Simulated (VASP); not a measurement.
A run of VASP 6.6.1 is set up as follows.

File POSCAR:

```
HgTe
1.0
    4.6554375016      0.0000000000      0.0000000000
   -2.3277187508      4.0317271421      0.0000000000
    0.0000000000      0.0000000000     10.4231886400
Hg Te
3 3
Direct
    0.3161415300      0.3161415300      0.0000000000
    0.0000000000      0.6838584700      0.6666666667
    0.6838584700      0.0000000000      0.3333333333
    0.4748308209      0.4855709500      0.5000000000
    0.0000000000      0.5144290500      0.1666666667
    0.5144290500      0.0000000000      0.8333333333
```

The input INCAR.step1:

```
PREC     = Accurate       # precision mode
ENCUT    = 520            # plane-wave cutoff, eV
ISMEAR   = 0              # smearing method
SIGMA    = 0.05           # smearing width, eV
LREAL    = F              # projectors in reciprocal space
LASPH    = T              # aspherical terms in the spheres
NELM     = 100            # most SCF steps
NBANDS   = 36             # bands
GGA      = PE             # functional
ALGO     = Normal         # electronic algorithm
EDIFF    = 1E-4           # SCF threshold, eV
LWAVE    = T              # write WAVECAR
LCHARG   = F              # write CHGCAR
```

Contents of INCAR.step2:

```
PREC     = Accurate       # precision mode
ENCUT    = 520            # plane-wave cutoff, eV
EDIFF    = 1E-6           # SCF threshold, eV
ISMEAR   = 0              # smearing method
SIGMA    = 0.05           # smearing width, eV
LREAL    = F              # projectors in reciprocal space
LASPH    = T              # aspherical terms in the spheres
NELM     = 100            # most SCF steps
ALGO     = Normal         # electronic algorithm
ISIF     = 2              # what is computed and relaxed
LWAVE    = F              # write WAVECAR
LCHARG   = F              # write CHGCAR
METAGGA  = R2SCAN         # meta-GGA
LMIXTAU  = T            
NBANDS   = 36             # bands
ISTART   = 1
```

KPOINTS

```
Automatic mesh
0
Gamma
  6 6 4
```

Potentials or basis: VASP PAW PBE potentials, release 64 (Hg, Te).

Run with:

```bash
$ cat potpaw_PBE.64/Hg/POTCAR potpaw_PBE.64/Te/POTCAR > POTCAR
$ cp INCAR.step1 INCAR
$ mpirun -np 1 vasp_std > vasp.out
$ cp INCAR.step2 INCAR
$ mpirun -np 1 vasp_std > vasp.out
```

(1) Predict the pressure.

(2) Estimate the band gap on the k mesh.

## Answers

(1) -0.1 GPa.

(2) 0.84 eV (least direct gap 1.01 eV).

Caveat: the cell differs from its parent crystal (atom 4 (Te) moved -0.050 Å along Cartesian [1 0 0]); the PAW data sets were made with another functional, which shifts forces and pressure a little; spin-orbit coupling is left out, which moves the levels of the heavy elements.

Time and hardware: the r2SCAN single point behind this (6 atoms in its input) took 12 min (wall time) on one MPI rank of Intel Xeon 6975P-C (Granite Rapids). The host was shared with other jobs.
